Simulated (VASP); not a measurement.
# Si (P6_3/mmc) in VASP: further runs

Runs on Si. Level: r2SCAN. Tasks: relaxation of shape and atoms at fixed volume, relaxation of cell and atoms, single point.

All numbers are computed with VASP 6.6.1; they aren't measurements. Logs are shortened: lines on timing, memory, paths and dates and some standing lists are left out, and cuts for length are marked.

### 1 The cell of the first run

Symmetry: P6_3/mmc, No. 194, hexagonal system. Conventional cell: a = 3.669 Å, b = 3.669 Å, c = 6.089 Å, α = 90.00°, β = 90.00°, γ = 120.00°. Within 3.0 Å of Si (site symmetry 3m) lie 4 Si at 2.25 to 2.27 Å.

This isn't the form of Si at room conditions, which is diamond.

### 2 Relaxation of shape and atoms at fixed volume, r2SCAN (17.74 Å³/atom)

POSCAR

```
Si
1.0
    3.6685664233      0.0000000000      0.0000000000
   -1.8342832117      3.1770717180      0.0000000000
    0.0000000000      0.0000000000      6.0888325665
Si
4
Direct
    0.3333333333      0.6666666667      0.0635335573
    0.6666666667      0.3333333333      0.5635335573
    0.3333333333      0.6666666667      0.4364664427
    0.6666666667      0.3333333333      0.9364664427
```

INCAR.step1

```
PREC     = Accurate       # precision mode
ENCUT    = 600            # plane-wave cutoff, eV
ISMEAR   = 0              # smearing method
SIGMA    = 0.02           # smearing width, eV
LREAL    = False          # projectors in reciprocal space
LASPH    = True           # aspherical terms in the spheres
NELM     = 60             # most SCF steps
GGA      = PE             # functional
ALGO     = Normal         # electronic algorithm
EDIFF    = 1E-4           # SCF threshold, eV
LWAVE    = True           # write WAVECAR
LCHARG   = False          # write CHGCAR
```

INCAR.step2

```
PREC     = Accurate       # precision mode
ENCUT    = 600            # plane-wave cutoff, eV
EDIFF    = 1E-6           # SCF threshold, eV
ISMEAR   = 0              # smearing method
SIGMA    = 0.02           # smearing width, eV
LREAL    = False          # projectors in reciprocal space
LASPH    = True           # aspherical terms in the spheres
NELM     = 60             # most SCF steps
ALGO     = Normal         # electronic algorithm
ISIF     = 4              # what is computed and relaxed
LWAVE    = False          # write WAVECAR
LCHARG   = False          # write CHGCAR
METAGGA  = R2SCAN         # meta-GGA
LMIXTAU  = True         
IBRION   = 2              # ionic algorithm
NSW      = 50             # ionic steps
EDIFFG   = -0.01          # ionic threshold
ISTART   = 1
```

KPOINTS

```
regular mesh
0
Gamma
  12 12 6
```

Potentials or basis: VASP PAW PBE potentials, release 64 (Si).

Run with:

```sh
$ cat potpaw_PBE.64/Si/POTCAR > POTCAR
$ cp INCAR.step1 INCAR
$ mpirun -np 1 vasp_std > vasp.out
$ cp INCAR.step2 INCAR
$ mpirun -np 1 vasp_std > vasp.out
```

OUTCAR:

```text
PREC = Accurate
   ENCUT = 600
   EDIFF = 1E-6
   ISMEAR = 0
   LREAL = False
   LASPH = True
   NELM = 60
   ISIF = 4
   METAGGA = R2SCAN
   IBRION = 2
   NSW = 50
   EDIFFG = -0.01
   ISTART = 1

 ion  position               nearest neighbor table
   1  0.333  0.667  0.064-   4 2.25   4 2.25   4 2.25   3 2.27
   2  0.667  0.333  0.564-   3 2.25   3 2.25   3 2.25   4 2.27
   3  0.333  0.667  0.436-   2 2.25   2 2.25   2 2.25   1 2.27
   4  0.667  0.333  0.936-   1 2.25   1 2.25   1 2.25   2 2.27

  LATTYP: Found a hexagonal cell.
 ALAT       =     3.6685664233
 C/A-ratio  =     1.6597307678

  Lattice vectors:

 A1 = (   3.6685664233,   0.0000000000,   0.0000000000)
 A2 = (  -1.8342832117,   3.1770717180,   0.0000000000)
 A3 = (   0.0000000000,   0.0000000000,   6.0888325665)

Analysis of symmetry for initial positions (statically):
=====================================================================
 Subroutine PRICEL returns:
 Original cell was already a primitive cell.

 Routine SETGRP: Setting up the symmetry group for a
 hexagonal supercell.

 Subroutine GETGRP returns: Found 24 space group operations
 (whereof 12 operations were pure point group operations)
 out of a pool of 24 trial point group operations.

The static configuration has the point symmetry D_3d.
 The point group associated with its full space group is D_6h.

Analysis of symmetry for dynamics (positions and initial velocities):
=====================================================================
 Subroutine PRICEL returns:
 Original cell was already a primitive cell.

 Routine SETGRP: Setting up the symmetry group for a
 hexagonal supercell.

 Subroutine GETGRP returns: Found 24 space group operations
 (whereof 12 operations were pure point group operations)
 out of a pool of 24 trial point group operations.

The dynamic configuration has the point symmetry D_3d.
 The point group associated with its full space group is D_6h.

 Subroutine INISYM returns: Found 24 space group operations
 (whereof 12 operations are pure point group operations),
 and found     1 'primitive' translations

----------------------------------------------------------------------------------------

                                     Primitive cell

  volume of cell :      70.9672

  direct lattice vectors                    reciprocal lattice vectors
     3.668566423  0.000000000  0.000000000     0.272586042  0.157377625  0.000000000
    -1.834283212  3.177071718  0.000000000     0.000000000  0.314755249  0.000000000
     0.000000000  0.000000000  6.088832566     0.000000000  0.000000000  0.164235096

  length of vectors
     3.668566423  3.668566423  6.088832566     0.314755249  0.314755249  0.164235096

  position of ions in fractional coordinates (direct lattice)
     0.333333333  0.666666667  0.063533557
     0.666666667  0.333333333  0.563533557
     0.333333333  0.666666667  0.436466443
     0.666666667  0.333333333  0.936466443

  ion indices of the primitive-cell ions
   primitive index   ion index
                 1           1
                 2           2
                 3           3
                 4           4

----------------------------------------------------------------------------------------

 KPOINTS: regular mesh

Automatic generation of k-mesh.
 Grid dimensions read from file:
 generate k-points for:   12   12    6

 Generating k-lattice:

  Cartesian coordinates                     Fractional coordinates (reciprocal lattice)
     0.022715503  0.013114802  0.000000000     0.083333333  0.000000000  0.000000000
     0.000000000  0.026229604  0.000000000     0.000000000  0.083333333  0.000000000
     0.000000000  0.000000000  0.027372516     0.000000000  0.000000000  0.166666667

  Length of vectors
     0.026229604  0.026229604  0.027372516

  Shift w.r.t. Gamma in fractional coordinates (k-lattice)
     0.000000000  0.000000000  0.000000000

 Subroutine IBZKPT returns following result:
 ===========================================

 Found     76 irreducible k-points:

 Following reciprocal coordinates:
            Coordinates               Weight
  0.000000  0.000000  0.000000      1.000000
  0.083333 -0.000000  0.000000      6.000000
  0.166667 -0.000000  0.000000      6.000000
  0.250000 -0.000000  0.000000      6.000000
  0.333333 -0.000000  0.000000      6.000000
  0.416667 -0.000000  0.000000      6.000000
[... 16 lines left out ...]
  0.250000 -0.000000  0.166667     12.000000
  0.333333 -0.000000  0.166667     12.000000
 [... further k-points ...]
   k-points           NKPTS =     76   k-points in BZ     NKDIM =     76   number of bands    NBANDS=     12
   number of dos      NEDOS =    301   number of ions     NIONS =      4
   total plane-waves  NPLWV =  45000
   dimension x,y,z NGX =    30 NGY =   30 NGZ =   50
   dimension x,y,z NGXF=    60 NGYF=   60 NGZF=  100
   ions per type =               4
   NGX,Y,Z   is equivalent  to a cutoff of  13.59, 13.59, 13.65 a.u.
   NGXF,Y,Z  is equivalent  to a cutoff of  27.19, 27.19, 27.30 a.u.
 SYSTEM =  unknown system
   PREC   = accura    normal or accurate (medium, high low for compatibility)
   ISTART =      1    job   : 0-new  1-cont  2-samecut
   ICHARG =      0    charge: 1-file 2-atom 10-const
   ISPIN  =      1    spin polarized calculation?
   LNONCOLLINEAR =      F non collinear calculations
   LSORBIT =      F    spin-orbit coupling
   LASPH  =      T    aspherical Exc in radial PAW
   ENCUT  =  600.0 eV  44.10 Ry    6.64 a.u.   7.33  7.33 12.16*2*pi/ulx,y,z
   NELM   =     60;   NELMIN=  2; NELMDL=  0     # of ELM steps
   EDIFF  = 0.1E-05   stopping-criterion for ELM
   LREAL  =      F    real-space projection
   EDIFFG = -.1E-01   stopping-criterion for IOM
   NSW    =     50    number of steps for IOM
   IBRION =      2    ionic relax: 0-MD 1-quasi-New 2-CG
   NFREE  =      1    steps in history (QN), initial steepest desc. (CG)
   ISIF   =      4    stress and relaxation
   ISYM   =      2    0-nonsym 1-usesym 2-fastsym
   POTIM  = 0.5000    time-step for ionic-motion
   TEBEG  =    0.0;   TEEND  =   0.0 temperature during run
   PSTRESS=    0.0 pullay stress
   NELECT =      16.0000    total number of electrons
   NUPDOWN=      -1.0000    fix difference up-down
   EMIN   =  10.00;   EMAX   =-10.00  energy-range for DOS
   EFERMI =   0.00;   METHOD = LEGACY
   ISMEAR =     0;   SIGMA  =   0.02  broadening in eV -4-tet -1-fermi 0-gaus
   EFERMI_NEDOS =   21; number of points for ismear=-14 and -15
   IALGO  =     38    algorithm
   IMIX   =      4    mixing-type and parameters
     AMIX     =   0.40;   BMIX     =  1.00
     AMIX_MAG =   1.60;   BMIX_MAG =  1.00
  volume/ion in A,a.u.               =      17.74       119.73
  Fermi-wavevector in a.u.,A,eV,Ry     =   0.996389  1.882903 13.507748  0.992791
  Thomas-Fermi vector in A             =   2.128474
   LORBIT       =      0    0 simple, 1 ext, 2 COOP (PROOUT), +10 PAW based schemes
   METAGGA = R2SCAN    functional components
   LHFCALC =     F    Hartree Fock is set to
   AEXX    =    0.0000 exact exchange contribution
   IVDW    =     0    specifies the selected vdW correction
   LEPSILON=     F    determine dielectric tensor
   LRPA    =     F    only Hartree local field effects (RPA)
 conjugate gradient relaxation of ions
 non-spin polarized calculation
 Gauss-broadening in eV      SIGMA  =   0.02
  energy-cutoff  :      600.00
  volume of cell :       70.97
 maximum number of plane-waves:      2406
 NGX is ok and might be reduce to    30

--------------------------------------- Ionic step        1  -------------------------------------------

 number of electron      16.0000001 magnetization

 Free energy of the ion-electron system (eV)
  ---------------------------------------------------
  ext. energy  EPLUGINS =         0.00000000
  ---------------------------------------------------
  free energy    TOTEN  =       -34.62710927 eV

  energy without entropy =      -34.62710927  energy(sigma->0) =      -34.62710927

------------------------ aborting loop because EDIFF is reached ----------------------------------------

  FORCE on cell =-STRESS in cart. coord.  units (eV):
  Direction    XX          YY          ZZ          XY          YZ          ZX
  --------------------------------------------------------------------------------------
  -------------------------------------------------------------------------------------
  Total        7.0203439      7.0203439      7.0008328     -0.0000000      0.0000000      0.0000000
  in kB      158.4935272    158.4935272    158.0530391     -0.0000000      0.0000000      0.0000000
  external PRESSURE =     158.3466978 kB  Pullay stress =       0.0000000 kB
[... 61 lines left out ...]
  energy  without entropy=      -34.6271042282  energy(sigma->0) =      -34.62710423

--------------------------------------- Ionic step        3  -------------------------------------------

 number of electron      16.0000001 magnetization

 Free energy of the ion-electron system (eV)
  ---------------------------------------------------
  ext. energy  EPLUGINS =         0.00000000
  ---------------------------------------------------
  free energy    TOTEN  =       -34.62712830 eV

  energy without entropy =      -34.62712830  energy(sigma->0) =      -34.62712830

 E-fermi :   7.5187     XC(G=0): -10.3431

 val. band max:        7.4074117094   @ k =   0.0000   0.0000   0.0000
 cond. band min:       7.7177397229   @ k =   0.5000  -0.0000   0.0000
 fundamental gap:      0.3103280135
 Fermi energy:         7.5186662738

 k-point     1 :       0.0000    0.0000    0.0000
  band No.  band energies     occupation
      1      -6.4118      2.00000
      2      -3.6825      2.00000
      3      -0.9187      2.00000
      4       5.5905      2.00000
      5       5.5905      2.00000
      6       6.8693      2.00000
      7       7.4074      2.00000
      8       7.4074      2.00000
      9       9.1613      0.00000
     10       9.4625      0.00000
     11       9.4625      0.00000
     12       9.9662      0.00000
[... 331 lines left out ...]
 k-point    24 :       0.3333   -0.0000    0.1667
  band No.  band energies     occupation
      1      -4.8495      2.00000
      2      -2.6504      2.00000
      3      -0.3806      2.00000
      4       1.8428      2.00000
      5       2.2472      2.00000
      6       4.1593      2.00000
      7       5.1399      2.00000
      8       5.7795      2.00000
      9       8.1394      0.00000
     10       9.6370      0.00000
     11      10.1295      0.00000
     12      11.1416      0.00000

 [... further k-points ...]

------------------------ aborting loop because EDIFF is reached ----------------------------------------

  FORCE on cell =-STRESS in cart. coord.  units (eV):
  Direction    XX          YY          ZZ          XY          YZ          ZX
  --------------------------------------------------------------------------------------
  -------------------------------------------------------------------------------------
  Total        6.9946450      6.9946450      7.0493857     -0.0000000     -0.0000000      0.0000000
  in kB      157.9133421    157.9133421    159.1491849     -0.0000000     -0.0000000      0.0000000
  external PRESSURE =     158.3252897 kB  Pullay stress =       0.0000000 kB
[... 19 lines left out ...]
  FREE ENERGIE OF THE ION-ELECTRON SYSTEM (eV)
  ---------------------------------------------------
  free  energy   TOTEN  =       -34.6271282984 eV

  energy  without entropy=      -34.6271282984  energy(sigma->0) =      -34.62712830

 reached required accuracy - stopping structural energy minimisation
```

Run time: 3.4 min. Hardware: 1 thread of AMD EPYC 9R45 (Zen 5), shared host; peak memory 0.21 GiB.

What came out:

| Quantity | Value |
| --- | --- |
| Free energy | -34.6271 eV |
| Energy gained by relaxing | 0.0 meV/atom |
| Ionic steps | 3 |
| Pressure after relaxing | 15.8 GPa |
| Band gap on the k mesh | 0.31 eV (least direct gap 1.75 eV) |

Forces on the atoms (eV/Å):
```
Si   0.000  0.000  0.002
Si   0.000  0.000  0.002
Si   0.000  0.000 -0.002
Si   0.000  0.000 -0.002
```

Final structure:
```
Si
1.0
     3.66870    0.00000    0.00000
    -1.83435    3.17719    0.00000
     0.00000    0.00000    6.08837
Si
4
Direct
  0.33333 0.66667 0.06361
  0.66667 0.33333 0.56361
  0.33333 0.66667 0.43639
  0.66667 0.33333 0.93639
```

Caveat: the PAW data sets were made with another functional, which shifts forces and pressure a little.

[end of part 1 of 2]
